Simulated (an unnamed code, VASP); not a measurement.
Two plane-wave programs on Mg

File INCAR:

```
PREC = Accurate
ENCUT = 520
EDIFF = 1E-6
ISMEAR = -1
SIGMA = 0.05
LREAL = F
LASPH = T
NELM = 100
ALGO = Fast
ISIF = 2
LWAVE = F
LCHARG = T
GGA = PE
LELF = T
LVHAR = T
NBANDS = 10
```

File KPOINTS:

```
regular mesh
0
Gamma
  10 10 10
```

POSCAR

```
Mg
1.0
    1.5926943142      0.9195424911      7.6998773267
   -1.5926943142      0.9195424911      7.6998773267
    0.0000000000     -1.8390849821      7.6998773267
Mg
3
Direct
    0.7780644100      0.7780644100      0.7780644100
    0.2219355900      0.2219355900      0.2219355900
    0.0000000000      0.0000000000      0.0000000000
```

File input.yaml:

```yaml
crystal:
  lattice:
    - [1.5926943142, 0.9195424911, 7.6998773267]
    - [-1.5926943142, 0.9195424911, 7.6998773267]
    - [0.0, -1.8390849821, 7.6998773267]
  atoms:
    - { symbol: Mg, position: [0.77806441, 0.77806441, 0.77806441] }
    - { symbol: Mg, position: [0.22193559, 0.22193559, 0.22193559] }
    - { symbol: Mg, position: [0.0, 0.0, 0.0] }
hamiltonian:
  xc: pbe
  pseudopotentials: { kind: paw }
kpoints:
  mp_grid: { grid: [10, 10, 10] }
scf:
  occupations: { method: fermi_dirac, width: 0.05 }
output:
  forces: true
  stress: true
  eigenvalues: true
```

Alike in both runs: task single point; functional PBE; k mesh 10 × 10 × 10; occupations fermi-dirac, width 0.05 eV; no spin polarisation.

|  | VASP | unnamed code |
| --- | --- | --- |
| version | VASP 6.6.1 | unnamed code |
| potentials or method | VASP PAW PBE potentials, release 64 (Mg) | unnamed-code PAW |
| plane-wave cutoff (eV) | 520 | 420 |
| valence electrons in the cell | 6 | 30 |

|  | VASP | unnamed code | unnamed code less VASP |
| --- | --- | --- | --- |
| gap on the k mesh at the Fermi level (eV) | none | none | - |
| pressure (GPa) | 0.7 | 0.8 | +0.13 |
| traceless stress, the component that is largest in VASP (GPa) | 0.95 | 0.95 | 0.000 |
| rms of the force components (eV/Å) | 0.008 | 0.008 | +0.0001 |

Atom by atom the forces differ by 0.000 eV/Å (rms over components). A gap of «none» marks a metal or a gap that the smearing closes. VASP's potentials hold 6 valence electrons a cell and the unnamed code's 30, so a difference there can come from the potentials and not from the codes.

Run times:

|  | VASP | unnamed code |
| --- | --- | --- |
| wall time | not given | 2.8 s |
| run on | 1 core | 2 threads |
| processor | Intel Xeon 8259CL | Arm Neoverse V1 |
| launch command | `mpirun -np 1 vasp_std > vasp.out` | `dft run input.yaml --threads 2 --pin off --max-ram 5120MiB --backend cpu --events-out ev --progress --plain --runs-dir out` |

Each run was timed once on a host shared with other jobs, which can slow it. A run may also have computed things that aren't shown. The unnamed code was a development build. These times show the scale of the cost.
